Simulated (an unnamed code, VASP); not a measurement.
Sb2P: VASP beside the unnamed code

File POSCAR:

```
Sb2P
1.0
    0.0000000000      4.1907641447      4.1907641447
    4.1907641447      0.0000000000      4.1907641447
    4.1907641447      4.1907641447      0.0000000000
Sb P
4 2
Direct
    0.6250000000      0.6250000000      0.6250000000
    0.1250000000      0.6250000000      0.6250000000
    0.6250000000      0.6250000000      0.1250000000
    0.6250000000      0.1250000000      0.6250000000
    0.0000000000      0.0000000000      0.0000000000
    0.2500000000      0.2500000000      0.2500000000
```

Contents of INCAR.step1:

```
PREC = Accurate ; ENCUT = 600
ISMEAR = 0 ; SIGMA = 0.1
LREAL = False ; LASPH = True
NELM = 60 ; GGA = PE
ALGO = Normal ; EDIFF = 1E-4
LWAVE = True ; LCHARG = False
```

INCAR.step2

```
PREC = Accurate ; ENCUT = 600
EDIFF = 1E-7 ; ISMEAR = 0
SIGMA = 0.1 ; LREAL = False
LASPH = True ; NELM = 60
ALGO = Normal ; ISIF = 3
LWAVE = False ; LCHARG = False
METAGGA = R2SCAN ; LMIXTAU = True
IBRION = 2 ; NSW = 100
EDIFFG = -0.01 ; ISTART = 1
```

KPOINTS

```
regular mesh
0
Gamma
  8 8 8
```

Input for the unnamed code:

```yaml
crystal:
  lattice:
    - [0.0, 4.1907641447, 4.1907641447]
    - [4.1907641447, 0.0, 4.1907641447]
    - [4.1907641447, 4.1907641447, 0.0]
  atoms:
    - { symbol: Sb, position: [0.625, 0.625, 0.625] }
    - { symbol: Sb, position: [0.125, 0.625, 0.625] }
    - { symbol: Sb, position: [0.625, 0.625, 0.125] }
    - { symbol: Sb, position: [0.625, 0.125, 0.625] }
    - { symbol: P, position: [0.0, 0.0, 0.0] }
    - { symbol: P, position: [0.25, 0.25, 0.25] }
basis:
  ecutwfc: 500
kpoints:
  mp_grid: { grid: [8, 8, 8] }
hamiltonian:
  xc: r2scan
scf:
  occupations: { method: gaussian, width: 0.1 }
output:
  forces: true
  stress: true
  eigenvalues: true
  write_density: true
  write_potential: true
  elf: true
  volumetric_format: npy
relax:
  adjacent_minimum: "off"
  f_tol: 0.01
  max_steps: 80
  cell: { stress_tol: 0.05 }
```

Alike in both runs: task relaxation of cell and atoms; functional r2SCAN; k mesh 8 × 8 × 8; occupations gaussian, width 0.1 eV; no spin polarisation.

|  | VASP | unnamed code |
| --- | --- | --- |
| version | VASP 6.6.1 | unnamed code |
| potentials or method | VASP PAW PBE potentials, release 64 (Sb, P) | scalar-relativistic, plane waves, PAW |
| plane-wave cutoff (eV) | 600 | 500 |
| valence electrons in the cell | 30 | 70 |

|  | VASP | unnamed code | unnamed code less VASP |
| --- | --- | --- | --- |
| gap on the k mesh at the Fermi level, each at its own relaxed structure (eV) | none | none | - |
| relaxed volume (Å³/atom) | 25.95 | 25.95 | +0.003 |
| relaxed length of the cell vector where the two differ most in proportion (Å) | 6.039 | 6.039 | +0.0002 |

VASP's potentials were made for PBE, not for r2SCAN. A gap of «none» marks a metal or a gap that the smearing closes. VASP's potentials hold 30 valence electrons a cell and the unnamed code's 70, so a difference there can come from the potentials and not from the codes.

Spin-orbit coupling is off throughout.

Time and hardware:

- unnamed code: 66 s of wall time on 1 thread of an Intel Xeon 6975P-C (Granite Rapids), started by `dft run input.yaml --threads 1 --pin off --max-ram 2560MiB --backend cpu --events-out ev --progress --plain --runs-dir out`.

Each run was timed once on a shared host, so it is rough. The unnamed code's time covers its whole relaxation, of 5 steps. The unnamed code was a development build. These times show the scale of the cost.
